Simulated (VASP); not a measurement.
Crystal: Sb.

```
CELL_PARAMETERS angstrom
2.15420 1.24373 3.75800
-2.15420 1.24373 3.75800
0.00000 -2.48746 3.75800
ATOMIC_POSITIONS crystal
Sb 0.23349 0.23349 0.23349
Sb 0.76651 0.76651 0.76651
```

| Quantity | Value |
| --- | --- |
| Program | VASP 6.6.1 |
| Task | relaxation of cell and atoms |
| Functional | LDA |
| Potentials or basis | VASP PAW LDA potentials, release 64 (Sb) |
| Cutoff | 500 eV |
| k mesh | 7 × 7 × 7 |
| Occupations | fermi-dirac, width 0.02 eV |
| Spin | no spin polarisation |

At the start: pressure -0.9 GPa; volume 30.21 Å³/atom.

How do energy, volume and symmetry change on relaxing?

Over 8 steps the energy falls by 4.7 meV/atom and the volume is 29.37 Å³/atom (-2.8 %); space group R-3m (No. 166, to 0.1 Å) before and after.

The path:
| step | energy change (eV) | largest force (eV/Å) | pressure (GPa) | volume (Å³) |
| --- | --- | --- | --- | --- |
| 1 | 0.0000 | 0.0753 | -0.90 | 60.41 |
| 2 | -0.0041 | 0.1719 | 0.47 | 58.94 |
| 3 | -0.0042 | 0.1570 | 0.25 | 59.17 |
| 4 | -0.0074 | 0.0955 | 0.17 | 58.96 |
| 5 | -0.0093 | 0.0100 | 0.10 | 58.64 |
| 6 | -0.0093 | 0.0073 | 0.10 | 58.63 |
| 7 | -0.0093 | 0.0076 | -0.12 | 58.85 |
| 8 | -0.0093 | 0.0004 | 0.00 | 58.73 |

Final structure:
```
Sb
1.0
     2.15365    1.24341    3.65534
    -2.15365    1.24341    3.65534
     0.00000   -2.48683    3.65534
Sb
2
Direct
  0.23579 0.23579 0.23579
  0.76421 0.76421 0.76421
```

Time and hardware: the LDA cell relaxation behind this (2 atoms in its input) took 73 s of wall time on one MPI rank of Intel Xeon 8481C. The command was `mpirun -np 1 vasp_std > vasp.out`. The host was shared with other jobs, which can slow a run.
